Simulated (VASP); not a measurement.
# SnSe (F-43m) in VASP: single point with PBEsol

Aim: the single point of SnSe with PBEsol.

Program: VASP 6.6.1. These are calculated values, not measurements. Logs are shortened: lines on timing, memory, paths and dates and some standing lists are left out, and cuts for length are marked.

### Step 1. The cell of the first run

Symmetry: F-43m, No. 216, cubic system. The conventional cell has a = 6.611 Å, b = 6.611 Å, c = 6.611 Å, α = 90.00°, β = 90.00°, γ = 90.00°. Sn (site symmetry -43m) has 4 Se at 2.86 Å within 3.8 Å. Within 3.8 Å of Se (site symmetry -43m) lie 4 Sn at 2.86 Å.

### Step 2. Single point, PBEsol

File INCAR:

```
  ALGO = Normal
  EDIFF = 1E-6
  ENCUT = 500
  GGA = PS
  GGA_COMPAT = False
  ISIF = 2
  ISMEAR = 0
  LASPH = True
  LCHARG = False
  LREAL = False
  LWAVE = False
  NBANDS = 17
  NELM = 120
  PREC = Accurate
  SIGMA = 0.05
```

File KPOINTS:

```
k-points
0
Gamma
  4 4 4
```

File POSCAR:

```
SnSe
1.0
    0.0000000000      3.3056831523      3.3056831523
    3.3056831523      0.0000000000      3.3056831523
    3.3056831523      3.3056831523      0.0000000000
Sn Se
1 1
Direct
    0.0000000000      0.0000000000      0.0000000000
    0.2500000000      0.2500000000      0.2500000000
```

Potentials or basis: VASP PAW PBE potentials, release 64 (Sn_d, Se).

The run is started by

```sh
$ cat potpaw_PBE.64/Sn_d/POTCAR potpaw_PBE.64/Se/POTCAR > POTCAR
$ mpirun -np 1 vasp_std > vasp.out
```

OUTCAR:

```text
EDIFF = 1E-6
   ENCUT = 500
   GGA = PS
   ISIF = 2
   ISMEAR = 0
   LASPH = True
   LREAL = False
   NELM = 120
   PREC = Accurate

 ion  position               nearest neighbor table
   1  0.000  0.000  0.000-   2 2.86   2 2.86   2 2.86   2 2.86
   2  0.250  0.250  0.250-   1 2.86   1 2.86   1 2.86   1 2.86

  LATTYP: Found a face centered cubic cell.
 ALAT       =     6.6113663046

  Lattice vectors:

 A1 = (   0.0000000000,   3.3056831523,   3.3056831523)
 A2 = (   3.3056831523,   0.0000000000,   3.3056831523)
 A3 = (   3.3056831523,   3.3056831523,   0.0000000000)

Analysis of symmetry for initial positions (statically):
=====================================================================
 Subroutine PRICEL returns:
 Original cell was already a primitive cell.

 Routine SETGRP: Setting up the symmetry group for a
 face centered cubic supercell.

 Subroutine GETGRP returns: Found 24 space group operations
 (whereof 24 operations were pure point group operations)
 out of a pool of 48 trial point group operations.

The static configuration has the point symmetry T_d .

Analysis of symmetry for dynamics (positions and initial velocities):
=====================================================================
 Subroutine PRICEL returns:
 Original cell was already a primitive cell.

 Routine SETGRP: Setting up the symmetry group for a
 face centered cubic supercell.

 Subroutine GETGRP returns: Found 24 space group operations
 (whereof 24 operations were pure point group operations)
 out of a pool of 48 trial point group operations.

The dynamic configuration has the point symmetry T_d .

 Subroutine INISYM returns: Found 24 space group operations
 (whereof 24 operations are pure point group operations),
 and found     1 'primitive' translations

----------------------------------------------------------------------------------------

                                     Primitive cell

  volume of cell :      72.2460

  direct lattice vectors                    reciprocal lattice vectors
     0.000000000  3.305683152  3.305683152    -0.151254666  0.151254666  0.151254666
     3.305683152  0.000000000  3.305683152     0.151254666 -0.151254666  0.151254666
     3.305683152  3.305683152  0.000000000     0.151254666  0.151254666 -0.151254666

  length of vectors
     4.674941947  4.674941947  4.674941947     0.261980766  0.261980766  0.261980766

  position of ions in fractional coordinates (direct lattice)
     0.000000000  0.000000000  0.000000000
[... 60 lines left out ...]
   NELM   =    120;   NELMIN=  2; NELMDL= -5     # of ELM steps
   EDIFF  = 0.1E-05   stopping-criterion for ELM
   LREAL  =      F    real-space projection
   EDIFFG = 0.1E-04   stopping-criterion for IOM
   NSW    =      0    number of steps for IOM
   IBRION =     -1    ionic relax: 0-MD 1-quasi-New 2-CG
   NFREE  =      0    steps in history (QN), initial steepest desc. (CG)
   ISIF   =      2    stress and relaxation
   ISYM   =      2    0-nonsym 1-usesym 2-fastsym
   POTIM  = 0.5000    time-step for ionic-motion
   TEBEG  =    0.0;   TEEND  =   0.0 temperature during run
   PSTRESS=    0.0 pullay stress
   NELECT =      20.0000    total number of electrons
   NUPDOWN=      -1.0000    fix difference up-down
   EMIN   =  10.00;   EMAX   =-10.00  energy-range for DOS
   EFERMI =   0.00;   METHOD = LEGACY
   ISMEAR =     0;   SIGMA  =   0.05  broadening in eV -4-tet -1-fermi 0-gaus
   EFERMI_NEDOS =   21; number of points for ismear=-14 and -15
   IALGO  =     38    algorithm
   IMIX   =      4    mixing-type and parameters
     AMIX     =   0.40;   BMIX     =  1.00
     AMIX_MAG =   1.60;   BMIX_MAG =  1.00
  volume/ion in A,a.u.               =      36.12       243.77
  Fermi-wavevector in a.u.,A,eV,Ry     =   1.066957  2.016256 15.488836  1.138397
  Thomas-Fermi vector in A             =   2.202558
   LORBIT       =      0    0 simple, 1 ext, 2 COOP (PROOUT), +10 PAW based schemes
   GGA     = PS    functional components
   LHFCALC =     F    Hartree Fock is set to
   AEXX    =    0.0000 exact exchange contribution
   IVDW    =     0    specifies the selected vdW correction
   LEPSILON=     F    determine dielectric tensor
   LRPA    =     F    only Hartree local field effects (RPA)
 non-spin polarized calculation
 Gauss-broadening in eV      SIGMA  =   0.05
  energy-cutoff  :      500.00
  volume of cell :       72.25
 maximum number of plane-waves:      1856
 NGX is ok and might be reduce to    36

 number of electron      19.9999996 magnetization

 Free energy of the ion-electron system (eV)
  ---------------------------------------------------
  ext. energy  EPLUGINS =         0.00000000
  ---------------------------------------------------
  free energy    TOTEN  =        -8.35312141 eV

  energy without entropy =       -8.35047677  energy(sigma->0) =       -8.35179909

 E-fermi :   3.3649     XC(G=0):  -8.2950

 val. band max:        3.1125499542   @ k =   0.5000   0.5000   0.0000
 cond. band min:       3.3649413967   @ k =  -0.2500   0.5000   0.2500
 fundamental gap:      0.2523914425
 Fermi energy:         3.3649413967

 k-point     1 :       0.0000    0.0000    0.0000
  band No.  band energies     occupation
      1     -18.3864      2.00000
      2     -18.3864      2.00000
      3     -18.3864      2.00000
      4     -18.3680      2.00000
      5     -18.3680      2.00000
      6     -10.3554      2.00000
[... 137 lines left out ...]
      4     -18.3691      2.00000
      5     -18.3665      2.00000
      6      -9.6380      2.00000
[... 9 lines left out ...]
     16      12.0289      0.00000
     17      12.3110      0.00000

------------------------ aborting loop because EDIFF is reached ----------------------------------------

  FORCE on cell =-STRESS in cart. coord.  units (eV):
  Direction    XX          YY          ZZ          XY          YZ          ZX
  --------------------------------------------------------------------------------------
  -------------------------------------------------------------------------------------
  Total       -0.0293976     -0.0293976     -0.0293976      0.0000000      0.0000000      0.0000000
  in kB       -0.6519408     -0.6519408     -0.6519408      0.0000000      0.0000000      0.0000000
  external PRESSURE =      -0.6519408 kB  Pullay stress =       0.0000000 kB

 VOLUME and BASIS-vectors are now :
 -----------------------------------------------------------------------------
  energy-cutoff  :      500.00
  volume of cell :       72.25
      direct lattice vectors                 reciprocal lattice vectors
     0.000000000  3.305683152  3.305683152    -0.151254666  0.151254666  0.151254666
     3.305683152  0.000000000  3.305683152     0.151254666 -0.151254666  0.151254666
     3.305683152  3.305683152  0.000000000     0.151254666  0.151254666 -0.151254666

 POSITION                                       TOTAL-FORCE (eV/Angst)
 -----------------------------------------------------------------------------------
      0.00000      0.00000      0.00000        -0.000000     -0.000000     -0.000000
      1.65284      1.65284      1.65284         0.000000      0.000000      0.000000
 -----------------------------------------------------------------------------------
    total drift:                                0.000000      0.000000      0.000000

  FREE ENERGIE OF THE ION-ELECTRON SYSTEM (eV)
  ---------------------------------------------------
  free  energy   TOTEN  =        -8.3531214087 eV

  energy  without entropy=       -8.3504767701  energy(sigma->0) =       -8.35179909
```

OSZICAR:

```text
N       E                     dE             d eps       ncg     rms          rms(c)
DAV:   1     0.135203284746E+03    0.13520E+03   -0.93696E+03   272   0.121E+03
DAV:   2     0.572610010632E+01   -0.12948E+03   -0.12623E+03   288   0.334E+02
DAV:   3    -0.817510363157E+01   -0.13901E+02   -0.13818E+02   328   0.977E+01
DAV:   4    -0.859166490398E+01   -0.41656E+00   -0.41626E+00   324   0.182E+01
DAV:   5    -0.860636828904E+01   -0.14703E-01   -0.14703E-01   386   0.319E+00    0.353E+00
DAV:   6    -0.835620755903E+01    0.25016E+00   -0.74341E-01   392   0.451E+00    0.235E+00
DAV:   7    -0.835449618335E+01    0.17114E-02   -0.52888E-02   281   0.106E+00    0.114E+00
DAV:   8    -0.835291250303E+01    0.15837E-02   -0.40934E-03   321   0.533E-01    0.129E-01
DAV:   9    -0.835301100867E+01   -0.98506E-04   -0.47859E-04   328   0.146E-01    0.610E-02
DAV:  10    -0.835311621577E+01   -0.10521E-03   -0.16467E-04   278   0.799E-02    0.110E-02
DAV:  11    -0.835312052389E+01   -0.43081E-05   -0.38080E-05   362   0.547E-02    0.512E-03
DAV:  12    -0.835312140873E+01   -0.88483E-06   -0.34342E-06   297   0.977E-03
   1 F= -.83531214E+01 E0= -.83517991E+01  d E =-.264464E-02
```

Run time: 15 s. Hardware: 1 thread of Intel Xeon 8481C, shared host; peak memory 0.2 GiB.

Results:

| Property | Result |
| --- | --- |
| Free energy | -8.3531 eV |
| Pressure | -0.1 GPa |
| Band gap on the k mesh | zero (bands 10 and 11 overlap by 0.25 eV) |

Levels at points of the mesh, in eV from the Fermi level:
| k point | band 8 | band 9 | band 10 | band 11 | band 12 | band 13 |
| --- | --- | --- | --- | --- | --- | --- |
| (0.00, 0.00, 0.00) | -2.57 | -2.57 | -2.57 | 1.35 | 1.35 | 1.35 |
| (0.50, 0.00, 0.00) | -3.12 | -3.12 | -2.37 | 2.13 | 2.13 | 3.34 |
| (0.50, 0.50, 0.00) | -3.86 | -3.86 | -0.77 | -0.25 | 4.46 | 4.46 |

Caveat: the k points lie up to 0.41 Å⁻¹ apart; semilocal functionals underestimate gaps, and a narrow one can read as zero; the PAW data sets were made with another functional, which shifts forces and pressure a little; spin-orbit coupling is left out, which moves the levels of the heavy elements.

The gap in the log of VASP goes by the Fermi energy; the results here count the filled bands.